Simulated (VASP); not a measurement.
# N (R-3m) in VASP: single point with PBEsol

Aim: the single point of N with PBEsol.

Everything below comes from runs of VASP 6.6.1. Logs are shortened: lines on timing, memory, paths and dates and some standing lists are left out, and cuts for length are marked.

## (1) The cell of the first run

Symmetry: R-3m, No. 166, trigonal system. The conventional cell has a = 2.890 Å, b = 2.890 Å, c = 16.400 Å, α = 90.00°, β = 90.00°, γ = 120.00°. N (site symmetry 3m) has 3 N at 1.70 Å within 2.3 Å.

## (2) Single point, PBEsol

INCAR reads:

```
SYSTEM = N
PREC = Accurate
ENCUT = 600
EDIFF = 1E-6
ISMEAR = 1
SIGMA = 0.1
LREAL = .False.
LASPH = .True.
NELM = 120
ALGO = Normal
ISIF = 2
LWAVE = .False.
LCHARG = .False.
GGA = PS
NBANDS = 12
GGA_COMPAT = .False.
```

KPOINTS reads:

```
Automatic mesh
0
Gamma
  7 7 7
  0 0 0
```

POSCAR reads:

```
N
1.0
    1.4450000000      0.8342710000      5.4666670000
   -1.4450000000      0.8342710000      5.4666670000
    0.0000000000     -1.6685420000      5.4666670000
N
2
Direct
    0.1770000000      0.1770000000      0.1770000000
    0.8230000000      0.8230000000      0.8230000000
```

Potentials or basis: VASP PAW PBE potentials, release 64 (N).

On the command line:

```bash
$ cat potpaw_PBE.64/N/POTCAR > POTCAR
$ mpirun -np 1 vasp_std > vasp.out
```

OUTCAR:

```text
SYSTEM = N
   PREC = Accurate
   ENCUT = 600
   EDIFF = 1E-6
   ISMEAR = 1
   LREAL = .False.
   LASPH = .True.
   NELM = 120
   ISIF = 2
   GGA = PS

 ion  position               nearest neighbor table
   1  0.177  0.177  0.177-   2 1.70   2 1.70   2 1.70
   2  0.823  0.823  0.823-   1 1.70   1 1.70   1 1.70

  LATTYP: Found a trigonal (rhomboedric) cell.
 ALAT       =     5.7156348020
 COS(alpha) =     0.8721688353

  Lattice vectors:

 A1 = (   1.4450000000,   0.8342710000,   5.4666670000)
 A2 = (  -1.4450000000,   0.8342710000,   5.4666670000)
 A3 = (   0.0000000000,  -1.6685420000,   5.4666670000)

Analysis of symmetry for initial positions (statically):
=====================================================================
 Subroutine PRICEL returns:
 Original cell was already a primitive cell.

 Routine SETGRP: Setting up the symmetry group for a
 trigonal (rhombohedral) supercell.

 Subroutine GETGRP returns: Found 12 space group operations
 (whereof 12 operations were pure point group operations)
 out of a pool of 12 trial point group operations.

The static configuration has the point symmetry D_3d.

Analysis of symmetry for dynamics (positions and initial velocities):
=====================================================================
 Subroutine PRICEL returns:
 Original cell was already a primitive cell.

 Routine SETGRP: Setting up the symmetry group for a
 trigonal (rhombohedral) supercell.

 Subroutine GETGRP returns: Found 12 space group operations
 (whereof 12 operations were pure point group operations)
 out of a pool of 12 trial point group operations.

The dynamic configuration has the point symmetry D_3d.

 Subroutine INISYM returns: Found 12 space group operations
 (whereof 12 operations are pure point group operations),
 and found     1 'primitive' translations

----------------------------------------------------------------------------------------

                                     Primitive cell

  volume of cell :      39.5411

  direct lattice vectors                    reciprocal lattice vectors
     1.445000000  0.834271000  5.466667000     0.346020761  0.199775213  0.060975606
    -1.445000000  0.834271000  5.466667000    -0.346020761  0.199775213  0.060975606
     0.000000000 -1.668542000  5.466667000     0.000000000 -0.399550426  0.060975606

  length of vectors
     5.715634802  5.715634802  5.715634741     0.404176357  0.404176357  0.404176406

  position of ions in fractional coordinates (direct lattice)
     0.177000000  0.177000000  0.177000000
     0.823000000  0.823000000  0.823000000

  ion indices of the primitive-cell ions
   primitive index   ion index
                 1           1
                 2           2

----------------------------------------------------------------------------------------

 KPOINTS: Automatic mesh

Automatic generation of k-mesh.
 Grid dimensions read from file:
 generate k-points for:    7    7    7

 Generating k-lattice:

  Cartesian coordinates                     Fractional coordinates (reciprocal lattice)
     0.049431537  0.028539316  0.008710801     0.142857143 -0.000000000 -0.000000000
    -0.049431537  0.028539316  0.008710801    -0.000000000  0.142857143 -0.000000000
     0.000000000 -0.057078632  0.008710801    -0.000000000 -0.000000000  0.142857143

  Length of vectors
     0.057739480  0.057739480  0.057739487

  Shift w.r.t. Gamma in fractional coordinates (k-lattice)
     0.000000000  0.000000000  0.000000000

 Subroutine IBZKPT returns following result:
 ===========================================

 Found     44 irreducible k-points:

 Following reciprocal coordinates:
            Coordinates               Weight
  0.000000  0.000000  0.000000      1.000000
  0.142857 -0.000000 -0.000000      6.000000
  0.285714 -0.000000  0.000000      6.000000
  0.428571  0.000000  0.000000      6.000000
  0.142857  0.142857  0.000000      6.000000
  0.285714  0.142857  0.000000     12.000000
[... 16 lines left out ...]
  0.285714  0.285714  0.142857      6.000000
  0.428571  0.285714  0.142857     12.000000
 [... further k-points ...]
   k-points           NKPTS =     44   k-points in BZ     NKDIM =     44   number of bands    NBANDS=     12
   number of dos      NEDOS =    301   number of ions     NIONS =      2
   total plane-waves  NPLWV = 110592
   dimension x,y,z NGX =    48 NGY =   48 NGZ =   48
   dimension x,y,z NGXF=    96 NGYF=   96 NGZF=   96
   ions per type =               2
   NGX,Y,Z   is equivalent  to a cutoff of  13.96, 13.96, 13.96 a.u.
   NGXF,Y,Z  is equivalent  to a cutoff of  27.92, 27.92, 27.92 a.u.
 SYSTEM =  N
   PREC   = accura    normal or accurate (medium, high low for compatibility)
   ISTART =      0    job   : 0-new  1-cont  2-samecut
   ICHARG =      2    charge: 1-file 2-atom 10-const
   ISPIN  =      1    spin polarized calculation?
   LNONCOLLINEAR =      F non collinear calculations
   LSORBIT =      F    spin-orbit coupling
   LASPH  =      T    aspherical Exc in radial PAW
   ENCUT  =  600.0 eV  44.10 Ry    6.64 a.u.  11.42 11.42 11.42*2*pi/ulx,y,z
   NELM   =    120;   NELMIN=  2; NELMDL= -5     # of ELM steps
   EDIFF  = 0.1E-05   stopping-criterion for ELM
   LREAL  =      F    real-space projection
   EDIFFG = 0.1E-04   stopping-criterion for IOM
   NSW    =      0    number of steps for IOM
   IBRION =     -1    ionic relax: 0-MD 1-quasi-New 2-CG
   NFREE  =      0    steps in history (QN), initial steepest desc. (CG)
   ISIF   =      2    stress and relaxation
   ISYM   =      2    0-nonsym 1-usesym 2-fastsym
   POTIM  = 0.5000    time-step for ionic-motion
   TEBEG  =    0.0;   TEEND  =   0.0 temperature during run
   PSTRESS=    0.0 pullay stress
   NELECT =      10.0000    total number of electrons
   NUPDOWN=      -1.0000    fix difference up-down
   EMIN   =  10.00;   EMAX   =-10.00  energy-range for DOS
   EFERMI =   0.00;   METHOD = LEGACY
   ISMEAR =     1;   SIGMA  =   0.10  broadening in eV -4-tet -1-fermi 0-gaus
   EFERMI_NEDOS =   21; number of points for ismear=-14 and -15
   IALGO  =     38    algorithm
   IMIX   =      4    mixing-type and parameters
     AMIX     =   0.40;   BMIX     =  1.00
     AMIX_MAG =   1.60;   BMIX_MAG =  1.00
  volume/ion in A,a.u.               =      19.77       133.42
  Fermi-wavevector in a.u.,A,eV,Ry     =   1.035282  1.956399 14.582836  1.071808
  Thomas-Fermi vector in A             =   2.169617
   LORBIT       =      0    0 simple, 1 ext, 2 COOP (PROOUT), +10 PAW based schemes
   GGA     = PS    functional components
   LHFCALC =     F    Hartree Fock is set to
   AEXX    =    0.0000 exact exchange contribution
   IVDW    =     0    specifies the selected vdW correction
   LEPSILON=     F    determine dielectric tensor
   LRPA    =     F    only Hartree local field effects (RPA)
 non-spin polarized calculation
 Methfessel and Paxton  Order N= 1 SIGMA  =   0.10
  energy-cutoff  :      600.00
  volume of cell :       39.54
 maximum number of plane-waves:      1334
 NGX is ok and might be reduce to    48
   NGX = 23   NGY = 23   NGZ = 23

 number of electron      10.0000000 magnetization

 Free energy of the ion-electron system (eV)
  ---------------------------------------------------
  ext. energy  EPLUGINS =         0.00000000
  ---------------------------------------------------
  free energy    TOTEN  =       -11.52112195 eV

  energy without entropy =      -11.51302064  energy(sigma->0) =      -11.51842151

 E-fermi :  -1.9003     XC(G=0):  -6.5842

 val. band max:       -1.9011520689   @ k =  -0.2857  -0.2857   0.1429
 cond. band min:      -1.8980271796   @ k =   0.4286   0.0000   0.0000
 fundamental gap:      0.0031248893
 Fermi energy:        -1.9002813834

 k-point     1 :       0.0000    0.0000    0.0000
  band No.  band energies     occupation
      1     -21.1664      2.00000
      2      -8.3939      2.00000
      3      -6.4588      2.00000
      4      -6.4588      2.00000
      5      -5.1694      2.00000
      6       0.1922      0.00000
      7       1.0669      0.00000
      8       1.0669      0.00000
      9       4.0155      0.00000
     10       9.8098      0.00000
     11      13.4424      0.00000
     12      17.6744      0.00000

 k-point     2 :       0.1429   -0.0000   -0.0000
  band No.  band energies     occupation
      1     -20.8307      2.00000
      2      -9.8300      2.00000
      3      -6.9997      2.00000
      4      -6.8779      2.00000
      5      -3.3754      2.00000
      6      -0.1212     -0.00000
      7       1.2787      0.00000
      8       1.8091      0.00000
      9       4.3746      0.00000
     10      10.0085      0.00000
     11      13.9095      0.00000
     12      16.8274      0.00000

 k-point     3 :       0.2857   -0.0000    0.0000
  band No.  band energies     occupation
      1     -19.8603      2.00000
      2     -12.5996      2.00000
      3      -7.6373      2.00000
      4      -6.3198      2.00000
      5      -2.3730      2.00000
      6      -0.9588     -0.00000
      7       2.5302      0.00000
      8       3.3266      0.00000
      9       5.5642      0.00000
     10      10.5345      0.00000
     11      13.9943      0.00000
     12      14.7361      0.00000
[... 286 lines left out ...]
 k-point    23 :       0.2857    0.2857    0.1429
  band No.  band energies     occupation
      1     -20.8303      2.00000
      2      -9.8316      2.00000
      3      -7.0188      2.00000
      4      -6.8781      2.00000
      5      -3.3793      2.00000
      6      -0.0748     -0.00000
      7       1.3030      0.00000
      8       1.8090      0.00000
      9       4.6368      0.00000
     10       9.0263      0.00000
     11      14.5533      0.00000
     12      17.2991      0.00000

 k-point    24 :       0.4286    0.2857    0.1429
  band No.  band energies     occupation
      1     -20.1742      2.00000
      2     -11.7821      2.00000
      3      -7.7550      2.00000
      4      -6.5422      2.00000
      5      -1.9599      1.83697
      6      -0.7464     -0.00000
      7       1.5915      0.00000
      8       3.1733      0.00000
      9       5.5351      0.00000
     10       9.3771      0.00000
     11      14.6172      0.00000
     12      15.5927      0.00000

 [... further k-points ...]

------------------------ aborting loop because EDIFF is reached ----------------------------------------

  FORCE on cell =-STRESS in cart. coord.  units (eV):
  Direction    XX          YY          ZZ          XY          YZ          ZX
  --------------------------------------------------------------------------------------
  -------------------------------------------------------------------------------------
  Total       -5.4239207     -5.4239189     -0.1020084      0.0000000      0.0000000      0.0000000
  in kB     -219.7733596   -219.7732864     -4.1333053      0.0000000      0.0000000      0.0000000
  external PRESSURE =    -147.8933171 kB  Pullay stress =       0.0000000 kB

 VOLUME and BASIS-vectors are now :
 -----------------------------------------------------------------------------
  energy-cutoff  :      600.00
  volume of cell :       39.54
      direct lattice vectors                 reciprocal lattice vectors
     1.445000000  0.834271000  5.466667000     0.346020761  0.199775213  0.060975606
    -1.445000000  0.834271000  5.466667000    -0.346020761  0.199775213  0.060975606
     0.000000000 -1.668542000  5.466667000     0.000000000 -0.399550426  0.060975606

 POSITION                                       TOTAL-FORCE (eV/Angst)
 -----------------------------------------------------------------------------------
      0.00000      0.00000      2.90280         0.000000     -0.000000     -0.084776
      0.00000      0.00000     13.49720         0.000000      0.000000      0.084776
 -----------------------------------------------------------------------------------
    total drift:                               -0.000000      0.000000      0.000000

  FREE ENERGIE OF THE ION-ELECTRON SYSTEM (eV)
  ---------------------------------------------------
  free  energy   TOTEN  =       -11.5211219518 eV

  energy  without entropy=      -11.5130206409  energy(sigma->0) =      -11.51842151
```

Wall time 80 s (1 thread of AMD EPYC 7R43 (Zen 3), shared host); peak memory 0.25 GiB.

What came out:

| Quantity | Value |
| --- | --- |
| Free energy | -11.5211 eV |
| Pressure | -14.8 GPa |
| Largest force | 0.085 eV/Å |

Forces in eV/Å, atoms in the order of the input:
```
N    0.000  0.000 -0.085
N    0.000  0.000  0.085
```

Caveat: the k points lie up to 0.36 Å⁻¹ apart; the PAW data sets were made with another functional, which shifts forces and pressure a little.
